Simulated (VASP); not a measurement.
# ZnCd3Se3S (R-3m) in VASP: further runs

Runs on ZnCd3Se3S. Level: PBE. Tasks: single point.

Program: VASP 6.6.1. These are calculated values, not measurements. Logs are shortened: lines on timing, memory, paths and dates and some standing lists are left out, and cuts for length are marked.

**1. The cell of the first run**

Symmetry: R-3m, No. 166, trigonal system. The conventional cell has a = 5.740 Å, b = 5.740 Å, c = 17.362 Å, α = 90.00°, β = 90.00°, γ = 120.00°. Zn (site symmetry -3m) has 6 Cd at 2.87 Å and 6 Se at 3.33 Å within 3.8 Å. Within 3.8 Å of Cd (site symmetry 2/m) lie 2 Zn at 2.87 Å and 4 Cd at 2.87 Å and 4 Se at 3.33 Å and 2 S at 3.33 Å. Se (site symmetry 2/m) has 2 S at 2.87 Å and 4 Se at 2.87 Å and 4 Cd at 3.33 Å and 2 Zn at 3.33 Å within 3.8 Å. Within 3.8 Å of S (site symmetry -3m) lie 6 Se at 2.87 Å and 6 Cd at 3.33 Å.

The cell was generated, and may not be a known phase.

**2. Single point, PBE**

Contents of INCAR:

```
PREC = Accurate
ENCUT = 500
EDIFF = 1E-6
ISMEAR = 0
SIGMA = 0.15
LREAL = False
LASPH = True
NELM = 120
ALGO = Normal
ISIF = 2
LWAVE = False
LCHARG = True
GGA = PE
LELF = True
LVHAR = True
NBANDS = 46
GGA_COMPAT = False
```

Contents of KPOINTS:

```
regular mesh
0
Gamma
  2 2 2
```

Contents of POSCAR:

```
ZnCd3Se3S
1.0
    2.8701378515      1.6570748612      5.7874069521
   -2.8701378515      1.6570748612      5.7874069521
    0.0000000000     -3.3141497224      5.7874069521
Zn Cd Se S
1 3 3 1
Direct
    0.5000000000      0.5000000000      0.5000000000
    0.0000000000      0.0000000000      0.5000000000
    0.5000000000      0.0000000000      0.0000000000
    0.0000000000      0.5000000000      0.0000000000
    0.5000000000      0.5000000000      0.0000000000
    0.0000000000      0.5000000000      0.5000000000
    0.5000000000      0.0000000000      0.5000000000
    0.0000000000      0.0000000000      0.0000000000
```

Potentials or basis: VASP PAW PBE potentials, release 64 (Zn, Cd, Se, S).

Command:

```sh
> cat potpaw_PBE.64/Zn/POTCAR potpaw_PBE.64/Cd/POTCAR potpaw_PBE.64/Se/POTCAR potpaw_PBE.64/S/POTCAR > POTCAR
> mpirun -np 1 vasp_std > vasp.out
```

OUTCAR:

```text
PREC = Accurate
   ENCUT = 500
   EDIFF = 1E-6
   ISMEAR = 0
   LREAL = False
   LASPH = True
   NELM = 120
   ISIF = 2
   GGA = PE

 ion  position               nearest neighbor table
   1  0.500  0.500  0.500-   2 2.87   2 2.87   3 2.87   3 2.87   4 2.87   4 2.87
   2  0.000  0.000  0.500-   1 2.87   1 2.87   3 2.87   4 2.87   4 2.87   3 2.87
   3  0.500  0.000  0.000-   4 2.87   4 2.87   1 2.87   1 2.87   2 2.87   2 2.87
   4  0.000  0.500  0.000-   3 2.87   3 2.87   2 2.87   1 2.87   1 2.87   2 2.87
   5  0.500  0.500  0.000-
   6  0.000  0.500  0.500-
   7  0.500  0.000  0.500-
   8  0.000  0.000  0.000-

  LATTYP: Found a trigonal (rhomboedric) cell.
 ALAT       =     6.6691579387
 COS(alpha) =     0.6295807883

  Lattice vectors:

 A1 = (   2.8701378515,   1.6570748612,   5.7874069521)
 A2 = (  -2.8701378515,   1.6570748612,   5.7874069521)
 A3 = (   0.0000000000,  -3.3141497224,   5.7874069521)

Analysis of symmetry for initial positions (statically):
=====================================================================
 Subroutine PRICEL returns:
 Original cell was already a primitive cell.

 Routine SETGRP: Setting up the symmetry group for a
 trigonal (rhombohedral) supercell.

 Subroutine GETGRP returns: Found 12 space group operations
 (whereof 12 operations were pure point group operations)
 out of a pool of 12 trial point group operations.

The static configuration has the point symmetry D_3d.

Analysis of symmetry for dynamics (positions and initial velocities):
=====================================================================
 Subroutine PRICEL returns:
 Original cell was already a primitive cell.

 Routine SETGRP: Setting up the symmetry group for a
 trigonal (rhombohedral) supercell.

 Subroutine GETGRP returns: Found 12 space group operations
 (whereof 12 operations were pure point group operations)
 out of a pool of 12 trial point group operations.

The dynamic configuration has the point symmetry D_3d.

 Subroutine INISYM returns: Found 12 space group operations
 (whereof 12 operations are pure point group operations),
 and found     1 'primitive' translations

[... 84 lines left out ...]
   NELM   =    120;   NELMIN=  2; NELMDL= -5     # of ELM steps
   EDIFF  = 0.1E-05   stopping-criterion for ELM
   LREAL  =      F    real-space projection
   EDIFFG = 0.1E-04   stopping-criterion for IOM
   NSW    =      0    number of steps for IOM
   IBRION =     -1    ionic relax: 0-MD 1-quasi-New 2-CG
   NFREE  =      0    steps in history (QN), initial steepest desc. (CG)
   ISIF   =      2    stress and relaxation
   ISYM   =      2    0-nonsym 1-usesym 2-fastsym
   POTIM  = 0.5000    time-step for ionic-motion
   TEBEG  =    0.0;   TEEND  =   0.0 temperature during run
   PSTRESS=    0.0 pullay stress
   NELECT =      72.0000    total number of electrons
   NUPDOWN=      -1.0000    fix difference up-down
   EMIN   =  10.00;   EMAX   =-10.00  energy-range for DOS
   EFERMI =   0.00;   METHOD = LEGACY
   ISMEAR =     0;   SIGMA  =   0.15  broadening in eV -4-tet -1-fermi 0-gaus
   EFERMI_NEDOS =   21; number of points for ismear=-14 and -15
   IALGO  =     38    algorithm
   IMIX   =      4    mixing-type and parameters
     AMIX     =   0.40;   BMIX     =  1.00
     AMIX_MAG =   1.60;   BMIX_MAG =  1.00
  volume/ion in A,a.u.               =      20.64       139.31
  Fermi-wavevector in a.u.,A,eV,Ry     =   1.241344  2.345801 20.965705  1.540936
  Thomas-Fermi vector in A             =   2.375746
   LORBIT       =      0    0 simple, 1 ext, 2 COOP (PROOUT), +10 PAW based schemes
   GGA     = PE    functional components
   LHFCALC =     F    Hartree Fock is set to
   AEXX    =    0.0000 exact exchange contribution
   IVDW    =     0    specifies the selected vdW correction
   LEPSILON=     F    determine dielectric tensor
   LRPA    =     F    only Hartree local field effects (RPA)
 non-spin polarized calculation
 Gauss-broadening in eV      SIGMA  =   0.15
  energy-cutoff  :      500.00
  volume of cell :      165.15
 maximum number of plane-waves:      4216
 NGX is ok and might be reduce to    50

 number of electron      72.0000004 magnetization

 Free energy of the ion-electron system (eV)
  ---------------------------------------------------
  ext. energy  EPLUGINS =         0.00000000
  ---------------------------------------------------
  free energy    TOTEN  =       -17.44073264 eV

  energy without entropy =      -17.41193485  energy(sigma->0) =      -17.42633374

 E-fermi :   3.3034     XC(G=0): -10.6127

 val. band max:        3.2714425693   @ k =   0.5000   0.5000   0.5000
 cond. band min:       3.9220943403   @ k =   0.0000   0.0000   0.0000
 fundamental gap:      0.6506517710
 Fermi energy:         3.3033892327

 k-point     1 :       0.0000    0.0000    0.0000
  band No.  band energies     occupation
      1     -11.4607      2.00000
      2      -8.1186      2.00000
      3      -8.1186      2.00000
      4      -8.1010      2.00000
      5      -6.0139      2.00000
      6      -5.6776      2.00000
[... 185 lines left out ...]
     45       7.4427      0.00000
     46       7.4428      0.00000

------------------------ aborting loop because EDIFF is reached ----------------------------------------

  FORCE on cell =-STRESS in cart. coord.  units (eV):
  Direction    XX          YY          ZZ          XY          YZ          ZX
  --------------------------------------------------------------------------------------
  -------------------------------------------------------------------------------------
  Total        0.1540717      0.1540717      0.4363693      0.0000000      0.0000000      0.0000000
  in kB        1.4946978      1.4946978      4.2333545      0.0000000      0.0000000      0.0000000
  external PRESSURE =       2.4075834 kB  Pullay stress =       0.0000000 kB

 VOLUME and BASIS-vectors are now :
 -----------------------------------------------------------------------------
  energy-cutoff  :      500.00
  volume of cell :      165.15
      direct lattice vectors                 reciprocal lattice vectors
     2.870137852  1.657074861  5.787406952     0.174207660  0.100578840  0.057596318
    -2.870137852  1.657074861  5.787406952    -0.174207660  0.100578840  0.057596318
     0.000000000 -3.314149722  5.787406952     0.000000000 -0.201157679  0.057596318

 POSITION                                       TOTAL-FORCE (eV/Angst)
 -----------------------------------------------------------------------------------
      0.00000      0.00000      8.68111        -0.000000     -0.000000      0.000000
      0.00000     -1.65707      2.89370        -0.000000     -0.000000      0.000000
      1.43507      0.82854      2.89370         0.000000     -0.000000      0.000000
     -1.43507      0.82854      2.89370        -0.000000      0.000000     -0.000000
      0.00000      1.65707      5.78741         0.000000     -0.000000      0.000000
     -1.43507     -0.82854      5.78741         0.000000     -0.000000      0.000000
      1.43507     -0.82854      5.78741         0.000000      0.000000     -0.000000
      0.00000      0.00000      0.00000         0.000000     -0.000000     -0.000000
 -----------------------------------------------------------------------------------
    total drift:                               -0.000000      0.000000      0.000000

  FREE ENERGIE OF THE ION-ELECTRON SYSTEM (eV)
  ---------------------------------------------------
  free  energy   TOTEN  =       -17.4407326375 eV

  energy  without entropy=      -17.4119348519  energy(sigma->0) =      -17.42633374
```

OSZICAR:

```text
N       E                     dE             d eps       ncg     rms          rms(c)
DAV:   1     0.572936855182E+03    0.57294E+03   -0.32823E+04   368   0.154E+03
DAV:   2     0.335386932747E+02   -0.53940E+03   -0.52092E+03   380   0.390E+02
DAV:   3    -0.167063611568E+02   -0.50245E+02   -0.48637E+02   422   0.115E+02
DAV:   4    -0.180737808712E+02   -0.13674E+01   -0.13588E+01   426   0.175E+01
DAV:   5    -0.180883160630E+02   -0.14535E-01   -0.14483E-01   416   0.186E+00    0.112E+01
DAV:   6    -0.174833878937E+02    0.60493E+00   -0.13333E+00   458   0.118E+01    0.792E+00
DAV:   7    -0.174426946195E+02    0.40693E-01   -0.31084E-01   414   0.371E+00    0.312E+00
DAV:   8    -0.174407108915E+02    0.19837E-02   -0.48696E-02   452   0.208E+00    0.226E-01
DAV:   9    -0.174405481886E+02    0.16270E-03   -0.29223E-03   454   0.533E-01    0.124E-01
DAV:  10    -0.174406941779E+02   -0.14599E-03   -0.70853E-04   406   0.144E-01    0.516E-02
DAV:  11    -0.174407248360E+02   -0.30658E-04   -0.60064E-05   432   0.868E-02    0.217E-02
DAV:  12    -0.174407328198E+02   -0.79838E-05   -0.15146E-05   392   0.346E-02    0.435E-03
DAV:  13    -0.174407326375E+02    0.18236E-06   -0.10148E-06   248   0.828E-03
   1 F= -.17440733E+02 E0= -.17426334E+02  d E =-.287978E-01
```

It took 51 s on 1 thread of Intel Xeon 8481C, shared host; peak memory 0.36 GiB.

Results:

```yaml
Free_energy: -17.4407 eV
Pressure: 0.2 GPa
Band_gap_on_the_k_mesh: zero (bands 36 and 37 overlap by 1.86 eV)
```

Stress tensor (GPa, compression positive):
```
0.15 0.00 0.00
0.00 0.15 0.00
0.00 0.00 0.42
```

Caveat: the k points lie up to 0.66 Å⁻¹ apart, too coarse for converged energies and pressures of a metal.

**3. Single point, PBE**

This run uses another cell than the first one, of 20.76 Å³/atom.

Contents of INCAR:

```
SYSTEM = ZnCd3Se3S
ALGO = Normal
EDIFF = 1E-6
ENCUT = 500
GGA = PE
GGA_COMPAT = .FALSE.
ISIF = 2
ISMEAR = 0
LASPH = .TRUE.
LCHARG = .FALSE.
LREAL = .FALSE.
LWAVE = .FALSE.
NBANDS = 46
NELM = 120
PREC = Accurate
SIGMA = 0.15
```

Contents of KPOINTS:

```
k-points
0
G
  2 2 2
  0 0 0
```

Contents of POSCAR:

```
ZnCd3Se3S
1.0
    2.8745917384      1.6596463140      5.8020339566
   -2.8745917384      1.6596463140      5.8020339566
    0.0000000000     -3.3192926280      5.8020339566
Zn Cd Se S
1 3 3 1
Direct
    0.0000000000      0.0000000000      0.0000000000
    0.5000000000      0.5000000000      0.0000000000
    0.0000000000      0.5000000000      0.5000000000
    0.5000000000      0.0000000000      0.5000000000
    0.0000000000      0.0000000000      0.5000000000
    0.5000000000      0.0000000000      0.0000000000
    0.0000000000      0.5000000000      0.0000000000
    0.5000000000      0.5000000000      0.5000000000
```

Potentials or basis: VASP PAW PBE potentials, release 64 (Zn, Cd, Se, S).

Command:

```sh
> cat potpaw_PBE.64/Zn/POTCAR potpaw_PBE.64/Cd/POTCAR potpaw_PBE.64/Se/POTCAR potpaw_PBE.64/S/POTCAR > POTCAR
> mpirun -np 1 vasp_std > vasp.out
```

Run time: 79 s. Hardware: 1 thread of AMD EPYC (Zen 3), shared host; peak memory 0.33 GiB.

The run converged. Its results:

* Free energy: -17.4414 eV
* Pressure: -0.1 GPa
* Band gap on the k mesh: zero (bands 36 and 37 overlap by 1.86 eV)

Stress tensor (GPa, compression positive):
```
-0.22  0.00  0.00
 0.00 -0.22  0.00
 0.00  0.00  0.08
```

Levels at points of the mesh, in eV from the Fermi level:
| k point | band 31 | band 32 | band 33 | band 34 | band 35 | band 36 | band 37 | band 38 | band 39 | band 40 |
| --- | --- | --- | --- | --- | --- | --- | --- | --- | --- | --- |
| (0.00, 0.00, 0.00) | -2.02 | -2.02 | 0.60 | 1.19 | 1.19 | 1.21 | 1.21 | 1.52 | 1.78 | 1.78 |
| (0.50, 0.00, 0.00) | -2.48 | -2.38 | -1.92 | -1.57 | -1.17 | -0.98 | 0.97 | 1.53 | 2.15 | 2.88 |
| (0.50, 0.50, 0.00) | -1.38 | -1.34 | -1.30 | -1.09 | -0.94 | -0.81 | -0.65 | -0.53 | 2.19 | 2.90 |
| (0.50, 0.50, 0.50) | -0.98 | -0.98 | -0.05 | -0.05 | -0.03 | 1.20 | 1.23 | 1.23 | 1.79 | 1.90 |

Caveat: the k points lie up to 0.66 Å⁻¹ apart, too coarse for converged energies and pressures of a metal.

The gap in the log of VASP goes by the Fermi energy; the results here count the filled bands.